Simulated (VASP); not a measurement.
Here is a VASP 6.6.1 calculation.

File INCAR:

```
SYSTEM = N
  PREC = Accurate
  ENCUT = 520
  EDIFF = 1E-6
  ISMEAR = 0
  SIGMA = 0.02
  LREAL = .False.
  LASPH = .True.
  NELM = 60
  ALGO = Normal
  ISIF = 2
  LWAVE = .False.
  LCHARG = .False.
  GGA = PS
  NBANDS = 18
```

KPOINTS

```
regular mesh
0
Gamma
  6 6 4
  0 0 0
```

The input POSCAR:

```
N
1.0
    4.3671061469      0.0000000000      0.0000000000
   -2.1835530734      3.7820248642      0.0000000000
    0.0000000000      0.0000000000      7.5703234276
N
4
Direct
    0.3333333333      0.6666666667      0.3226558804
    0.3333333333      0.6666666667      0.1773441196
    0.6666666667      0.3333333333      0.8226558804
    0.6666666667      0.3333333333      0.6773441196
```

Potentials or basis: VASP PAW PBE potentials, release 64 (N).

The run is started by

```bash
$ cat potpaw_PBE.64/N/POTCAR > POTCAR
$ mpirun -np 1 vasp_std > vasp.out
```

Problem. Predict the band gap on the k mesh.

Solution. 7.42 eV (least direct gap 7.58 eV).

Problem. What does it give for the largest force?

Solution. 1.869 eV/Å.

Problem. Estimate the pressure.

Solution. 1.6 GPa.

Forces on the atoms (eV/Å):
```
N    0.000  0.000  1.869
N    0.000  0.000 -1.869
N    0.000  0.000  1.869
N    0.000  0.000 -1.869
```

Caveat: the standard files for N, O and F lose accuracy on very short bonds; the stress differs along the axes, from -0 to 5 GPa; this functional lacks dispersion, which holds the molecules together, so the pressure and a relaxed volume are unreliable; the PAW data sets were made with another functional, which shifts forces and pressure a little. A k mesh can miss the band edges.

The PBEsol single point behind this (4 atoms in its input) took 21 s on one MPI rank of AMD EPYC 9R45 (Zen 5). The host was shared with other jobs, which can slow a run.
